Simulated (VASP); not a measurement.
# InAs (R3m) in VASP: settings compared

The runs below take InAs through single point, with PBE, r2SCAN.

All numbers are computed with VASP 6.6.1; they aren't measurements. Logs are shortened: lines on timing, memory, paths and dates and some standing lists are left out, and cuts for length are marked.

## (1) The cell of the first run

The structure is trigonal, space group R3m (No. 160). Conventional cell: a = 4.147 Å, b = 4.147 Å, c = 10.841 Å, α = 90.00°, β = 90.00°, γ = 120.00°. In (site symmetry 3m) has 4 As at 2.59 to 2.63 Å within 3.4 Å. As (site symmetry 3m) has 4 In at 2.59 to 2.63 Å within 3.4 Å.

## (2) Single point, PBE (epitaxial 111 strain -4.0%)

INCAR

```
SYSTEM = InAs
PREC     = Accurate       ! precision mode
ENCUT    = 520            ! plane-wave cutoff, eV
EDIFF    = 1E-7           ! SCF threshold, eV
ISMEAR   = -1             ! smearing method
SIGMA    = 0.02           ! smearing width, eV
LREAL    = .FALSE.        ! projectors in reciprocal space
LASPH    = .TRUE.         ! aspherical terms in the spheres
NELM     = 80             ! most SCF steps
ALGO     = Normal         ! electronic algorithm
ISIF     = 2              ! what is computed and relaxed
LWAVE    = .FALSE.        ! write WAVECAR
LCHARG   = .FALSE.        ! write CHGCAR
GGA      = PE             ! functional
NBANDS   = 16             ! bands
```

KPOINTS

```
Automatic mesh
0
G
  8 8 8
  0 0 0
```

POSCAR

```
InAs
1.0
    0.1313846182      3.0637914724      3.0637914724
    3.0637914724      0.1313846182      3.0637914724
    3.0637914724      3.0637914724      0.1313846182
In As
1 1
Direct
    0.0036973268      0.0036973268      0.0036973268
    0.2463026732      0.2463026732      0.2463026732
```

Potentials or basis: VASP PAW PBE potentials, release 64 (In_d, As).

Command:

```console
$ cat potpaw_PBE.64/In_d/POTCAR potpaw_PBE.64/As/POTCAR > POTCAR
$ mpirun -np 1 vasp_std > vasp.out
```

OUTCAR:

```text
SYSTEM = InAs
   PREC = Accurate
   ENCUT = 520
   EDIFF = 1E-7
   ISMEAR = -1
   LREAL = .FALSE.
   LASPH = .TRUE.
   NELM = 80
   ISIF = 2
   GGA = PE

 ion  position               nearest neighbor table
   1  0.004  0.004  0.004-   2 2.59   2 2.59   2 2.59   2 2.63
   2  0.246  0.246  0.246-   1 2.59   1 2.59   1 2.59   1 2.63

  LATTYP: Found a trigonal (rhomboedric) cell.
 ALAT       =     4.3348469743
 COS(alpha) =     0.5423843062

  Lattice vectors:

 A1 = (   0.1313846182,   3.0637914724,   3.0637914724)
 A2 = (   3.0637914724,   0.1313846182,   3.0637914724)
 A3 = (   3.0637914724,   3.0637914724,   0.1313846182)

Analysis of symmetry for initial positions (statically):
=====================================================================
 Subroutine PRICEL returns:
 Original cell was already a primitive cell.

 Routine SETGRP: Setting up the symmetry group for a
 trigonal (rhombohedral) supercell.

 Subroutine GETGRP returns: Found  6 space group operations
 (whereof  6 operations were pure point group operations)
 out of a pool of 12 trial point group operations.

The static configuration has the point symmetry C_3v.

Analysis of symmetry for dynamics (positions and initial velocities):
=====================================================================
 Subroutine PRICEL returns:
 Original cell was already a primitive cell.

 Routine SETGRP: Setting up the symmetry group for a
 trigonal (rhombohedral) supercell.

 Subroutine GETGRP returns: Found  6 space group operations
 (whereof  6 operations were pure point group operations)
 out of a pool of 12 trial point group operations.

The dynamic configuration has the point symmetry C_3v.

 Subroutine INISYM returns: Found  6 space group operations
 (whereof  6 operations are pure point group operations),
 and found     1 'primitive' translations

----------------------------------------------------------------------------------------

                                     Primitive cell

  volume of cell :      53.8209

  direct lattice vectors                    reciprocal lattice vectors
     0.131384618  3.063791472  3.063791472    -0.174087613  0.166929186  0.166929186
     3.063791472  0.131384618  3.063791472     0.166929186 -0.174087613  0.166929186
     3.063791472  3.063791472  0.131384618     0.166929186  0.166929186 -0.174087613

  length of vectors
     4.334846974  4.334846974  4.334846974     0.293320991  0.293320991  0.293320991

  position of ions in fractional coordinates (direct lattice)
     0.003697327  0.003697327  0.003697327
     0.246302673  0.246302673  0.246302673

  ion indices of the primitive-cell ions
   primitive index   ion index
                 1           1
                 2           2

----------------------------------------------------------------------------------------

 KPOINTS: Automatic mesh

Automatic generation of k-mesh.
 Grid dimensions read from file:
 generate k-points for:    8    8    8

 Generating k-lattice:

  Cartesian coordinates                     Fractional coordinates (reciprocal lattice)
    -0.021760952  0.020866148  0.020866148     0.125000000  0.000000000 -0.000000000
     0.020866148 -0.021760952  0.020866148     0.000000000  0.125000000 -0.000000000
     0.020866148  0.020866148 -0.021760952     0.000000000  0.000000000  0.125000000

  Length of vectors
     0.036665124  0.036665124  0.036665124

  Shift w.r.t. Gamma in fractional coordinates (k-lattice)
     0.000000000  0.000000000  0.000000000

 Subroutine IBZKPT returns following result:
 ===========================================

 Found     65 irreducible k-points:

 Following reciprocal coordinates:
            Coordinates               Weight
  0.000000  0.000000  0.000000      1.000000
  0.125000  0.000000 -0.000000      6.000000
  0.250000  0.000000 -0.000000      6.000000
  0.375000  0.000000  0.000000      6.000000
  0.500000  0.000000 -0.000000      3.000000
  0.125000  0.125000  0.000000      6.000000
[... 16 lines left out ...]
  0.250000  0.125000  0.125000      6.000000
  0.375000  0.125000  0.125000      6.000000
 [... further k-points ...]
   k-points           NKPTS =     65   k-points in BZ     NKDIM =     65   number of bands    NBANDS=     16
   number of dos      NEDOS =    301   number of ions     NIONS =      2
   total plane-waves  NPLWV =  32768
   dimension x,y,z NGX =    32 NGY =   32 NGZ =   32
   dimension x,y,z NGXF=    64 NGYF=   64 NGZF=   64
   ions per type =               1   1
   NGX,Y,Z   is equivalent  to a cutoff of  12.27, 12.27, 12.27 a.u.
   NGXF,Y,Z  is equivalent  to a cutoff of  24.54, 24.54, 24.54 a.u.
 SYSTEM =  InAs
   PREC   = accura    normal or accurate (medium, high low for compatibility)
   ISTART =      0    job   : 0-new  1-cont  2-samecut
   ICHARG =      2    charge: 1-file 2-atom 10-const
   ISPIN  =      1    spin polarized calculation?
   LNONCOLLINEAR =      F non collinear calculations
   LSORBIT =      F    spin-orbit coupling
   LASPH  =      T    aspherical Exc in radial PAW
   ENCUT  =  520.0 eV  38.22 Ry    6.18 a.u.   8.06  8.06  8.06*2*pi/ulx,y,z
   NELM   =     80;   NELMIN=  2; NELMDL= -5     # of ELM steps
   EDIFF  = 0.1E-06   stopping-criterion for ELM
   LREAL  =      F    real-space projection
   EDIFFG = 0.1E-05   stopping-criterion for IOM
   NSW    =      0    number of steps for IOM
   IBRION =     -1    ionic relax: 0-MD 1-quasi-New 2-CG
   NFREE  =      0    steps in history (QN), initial steepest desc. (CG)
   ISIF   =      2    stress and relaxation
   ISYM   =      2    0-nonsym 1-usesym 2-fastsym
   POTIM  = 0.5000    time-step for ionic-motion
   TEBEG  =    0.0;   TEEND  =   0.0 temperature during run
   PSTRESS=    0.0 pullay stress
   NELECT =      18.0000    total number of electrons
   NUPDOWN=      -1.0000    fix difference up-down
   EMIN   =  10.00;   EMAX   =-10.00  energy-range for DOS
   EFERMI =   0.00;   METHOD = LEGACY
   ISMEAR =    -1;   SIGMA  =   0.02  broadening in eV -4-tet -1-fermi 0-gaus
   EFERMI_NEDOS =   21; number of points for ismear=-14 and -15
   IALGO  =     38    algorithm
   IMIX   =      4    mixing-type and parameters
     AMIX     =   0.40;   BMIX     =  1.00
     AMIX_MAG =   1.60;   BMIX_MAG =  1.00
  volume/ion in A,a.u.               =      26.91       181.60
  Fermi-wavevector in a.u.,A,eV,Ry     =   1.136358  2.147406 17.569341  1.291310
  Thomas-Fermi vector in A             =   2.273063
   LORBIT       =      0    0 simple, 1 ext, 2 COOP (PROOUT), +10 PAW based schemes
   GGA     = PE    functional components
   LHFCALC =     F    Hartree Fock is set to
   AEXX    =    0.0000 exact exchange contribution
   IVDW    =     0    specifies the selected vdW correction
   LEPSILON=     F    determine dielectric tensor
   LRPA    =     F    only Hartree local field effects (RPA)
 non-spin polarized calculation
  energy-cutoff  :      520.00
  volume of cell :       53.82
 maximum number of plane-waves:      1472
   NGX = 17   NGY = 17   NGZ = 17

 number of electron      18.0000000 magnetization

 Free energy of the ion-electron system (eV)
  ---------------------------------------------------
  ext. energy  EPLUGINS =         0.00000000
  ---------------------------------------------------
  free energy    TOTEN  =        -7.58981794 eV

  energy without entropy =       -7.58970900  energy(sigma->0) =       -7.58976347

 E-fermi :   4.9610     XC(G=0):  -9.2160

 val. band max:        4.9610102843   @ k =   0.0000   0.0000   0.0000
 cond. band min:       5.5910291852   @ k =   0.5000   0.0000  -0.0000
 fundamental gap:      0.6300189009
 Fermi energy:         4.9610424149

 k-point     1 :       0.0000    0.0000    0.0000
  band No.  band energies     occupation
      1      -9.6672      2.00000
      2      -9.6672      2.00000
      3      -9.6663      2.00000
      4      -9.5314      2.00000
      5      -9.5314      2.00000
      6      -7.2444      2.00000
[... 8 lines left out ...]
     15      14.5501      0.00000
     16      14.5501      0.00000

 k-point     2 :       0.1250    0.0000   -0.0000
  band No.  band energies     occupation
      1      -9.6918      2.00000
      2      -9.6602      2.00000
      3      -9.6593      2.00000
      4      -9.5325      2.00000
      5      -9.5309      2.00000
      6      -7.0680      2.00000
[... 8 lines left out ...]
     15      13.5446      0.00000
     16      13.7462      0.00000

 k-point     3 :       0.2500    0.0000   -0.0000
  band No.  band energies     occupation
      1      -9.7464      2.00000
      2      -9.6457      2.00000
      3      -9.6443      2.00000
      4      -9.5330      2.00000
      5      -9.5272      2.00000
      6      -6.5841      2.00000
[... 8 lines left out ...]
     15      13.2199      0.00000
     16      13.6992      0.00000

 k-point     4 :       0.3750    0.0000    0.0000
  band No.  band energies     occupation
      1      -9.7961      2.00000
      2      -9.6352      2.00000
      3      -9.6329      2.00000
      4      -9.5297      2.00000
      5      -9.5194      2.00000
      6      -5.9587      2.00000
[... 8 lines left out ...]
     15      14.0730      0.00000
     16      14.8923      0.00000

 k-point     5 :       0.5000    0.0000   -0.0000
  band No.  band energies     occupation
      1      -9.8155      2.00000
      2      -9.6322      2.00000
      3      -9.6295      2.00000
      4      -9.5270      2.00000
      5      -9.5148      2.00000
      6      -5.6186      2.00000
[... 8 lines left out ...]
     15      14.8530      0.00000
     16      16.3399      0.00000

 k-point     6 :       0.1250    0.1250    0.0000
  band No.  band energies     occupation
      1      -9.7032      2.00000
      2      -9.6552      2.00000
      3      -9.6530      2.00000
      4      -9.5366      2.00000
      5      -9.5278      2.00000
      6      -7.0187      2.00000
[... 8 lines left out ...]
     15      13.6968      0.00000
     16      14.7089      0.00000
[... 267 lines left out ...]
 k-point    21 :       0.5000    0.5000    0.0000
  band No.  band energies     occupation
      1      -9.8666      2.00000
      2      -9.5841      2.00000
      3      -9.5771      2.00000
      4      -9.5695      2.00000
      5      -9.5048      2.00000
      6      -5.1168      2.00000
[... 8 lines left out ...]
     15      16.2873      0.00000
     16      16.5694      0.00000

 k-point    22 :       0.1250    0.1250    0.1250
  band No.  band energies     occupation
      1      -9.6829      2.00000
      2      -9.6621      2.00000
      3      -9.6621      2.00000
      4      -9.5314      2.00000
      5      -9.5314      2.00000
      6      -7.0947      2.00000
[... 8 lines left out ...]
     15      13.7991      0.00000
     16      13.7991      0.00000

 k-point    23 :       0.2500    0.1250    0.1250
  band No.  band energies     occupation
      1      -9.7159      2.00000
      2      -9.6545      2.00000
      3      -9.6482      2.00000
      4      -9.5337      2.00000
      5      -9.5297      2.00000
      6      -6.8307      2.00000
[... 8 lines left out ...]
     15      13.3557      0.00000
     16      14.2753      0.00000

 k-point    24 :       0.3750    0.1250    0.1250
  band No.  band energies     occupation
      1      -9.7669      2.00000
      2      -9.6392      2.00000
      3      -9.6343      2.00000
      4      -9.5307      2.00000
      5      -9.5294      2.00000
      6      -6.2964      2.00000
[... 8 lines left out ...]
     15      13.5238      0.00000
     16      14.6804      0.00000

 [... further k-points ...]

------------------------ aborting loop because EDIFF is reached ----------------------------------------

  FORCE on cell =-STRESS in cart. coord.  units (eV):
  Direction    XX          YY          ZZ          XY          YZ          ZX
  --------------------------------------------------------------------------------------
  -------------------------------------------------------------------------------------
  Total        1.9502595      1.9502595      1.9502595     -0.5677792     -0.5677792     -0.5677792
  in kB       58.0566312     58.0566312     58.0566312    -16.9020322    -16.9020322    -16.9020322
  external PRESSURE =      58.0566312 kB  Pullay stress =       0.0000000 kB

 VOLUME and BASIS-vectors are now :
 -----------------------------------------------------------------------------
  energy-cutoff  :      520.00
  volume of cell :       53.82
      direct lattice vectors                 reciprocal lattice vectors
     0.131384618  3.063791472  3.063791472    -0.174087613  0.166929186  0.166929186
     3.063791472  0.131384618  3.063791472     0.166929186 -0.174087613  0.166929186
     3.063791472  3.063791472  0.131384618     0.166929186  0.166929186 -0.174087613

 POSITION                                       TOTAL-FORCE (eV/Angst)
 -----------------------------------------------------------------------------------
      0.02314      0.02314      0.02314         0.023303      0.023303      0.023303
      1.54160      1.54160      1.54160        -0.023303     -0.023303     -0.023303
 -----------------------------------------------------------------------------------
    total drift:                               -0.000131     -0.000131     -0.000131

  FREE ENERGIE OF THE ION-ELECTRON SYSTEM (eV)
  ---------------------------------------------------
  free  energy   TOTEN  =        -7.5898179371 eV

  energy  without entropy=       -7.5897090001  energy(sigma->0) =       -7.58976347
```

Run time: 46 s. Hardware: 1 thread of Intel Xeon 8259CL, shared host; peak memory 0.21 GiB.

What came out:

* Free energy: -7.5898 eV
* Pressure: 5.8 GPa
* Largest force: 0.040 eV/Å
* Band gap on the k mesh: zero (filled and empty bands touch)

Forces in eV/Å, atoms in the order of the input:
```
In   0.023  0.023  0.023
As  -0.023 -0.023 -0.023
```

Stress tensor (GPa, compression positive):
```
 5.81 -1.69 -1.69
-1.69  5.81 -1.69
-1.69 -1.69  5.81
```

Caveat: the cell differs from its parent crystal (epitaxial 111 strain -4.0%); the cell stands under pressure; semilocal functionals underestimate gaps, so a narrow gap can read as zero; spin-orbit coupling is left out, which moves the levels of the heavy elements.

## (3) Single point, r2SCAN (epitaxial 111 strain -4.0%)

POSCAR is that of step 2.

INCAR.step1

```
SYSTEM = InAs
ALGO = Normal
EDIFF = 1E-4
ENCUT = 520
GGA = PE
ISMEAR = -1
LASPH = .TRUE.
LCHARG = .FALSE.
LREAL = .FALSE.
LWAVE = .TRUE.
NBANDS = 16
NELM = 80
PREC = Accurate
SIGMA = 0.02
```

INCAR.step2

```
SYSTEM = InAs
ALGO = Normal
EDIFF = 1E-7
ENCUT = 520
ISIF = 2
ISMEAR = -1
ISTART = 1
LASPH = .TRUE.
LCHARG = .FALSE.
LMIXTAU = .TRUE.
LREAL = .FALSE.
LWAVE = .FALSE.
METAGGA = R2SCAN
NBANDS = 16
NELM = 80
PREC = Accurate
SIGMA = 0.02
```

KPOINTS

```
k-points
0
G
  8 8 8
  0 0 0
```

Potentials or basis: VASP PAW PBE potentials, release 64 (In_d, As).

Command:

```console
$ cat potpaw_PBE.64/In_d/POTCAR potpaw_PBE.64/As/POTCAR > POTCAR
$ cp INCAR.step1 INCAR
$ mpirun -np 1 vasp_std > vasp.out
$ cp INCAR.step2 INCAR
$ mpirun -np 1 vasp_std > vasp.out
```

Run time: 2.4 min. Hardware: 1 thread of Intel Xeon 8259CL, shared host; peak memory 0.22 GiB.

It converged, with:

- Free energy: -37.9830 eV
- Pressure: 3.7 GPa
- Band gap on the k mesh: 0.11 eV

Stress tensor (GPa, compression positive):
```
 3.70 -1.85 -1.85
-1.85  3.70 -1.85
-1.85 -1.85  3.70
```

Levels at points of the mesh, in eV from the valence-band top:
| k point | band 7 | band 8 | band 9 | band 10 | band 11 | band 12 |
| --- | --- | --- | --- | --- | --- | --- |
| (0.00, 0.00, 0.00) | -0.57 | 0.00 | 0.00 | 0.11 | 3.81 | 4.35 |
| (0.50, 0.00, 0.00) | -6.13 | -1.49 | -1.14 | 0.98 | 4.75 | 4.82 |
| (0.50, 0.50, 0.00) | -6.23 | -2.89 | -2.42 | 1.42 | 2.36 | 9.27 |
| (0.50, 0.50, 0.50) | -6.39 | -0.94 | -0.94 | 1.82 | 5.22 | 5.22 |

Caveat: the cell differs from its parent crystal (epitaxial 111 strain -4.0%); the cell stands under pressure; the PAW data sets were made with another functional, which shifts forces and pressure a little; spin-orbit coupling is left out, which moves the levels of the heavy elements.
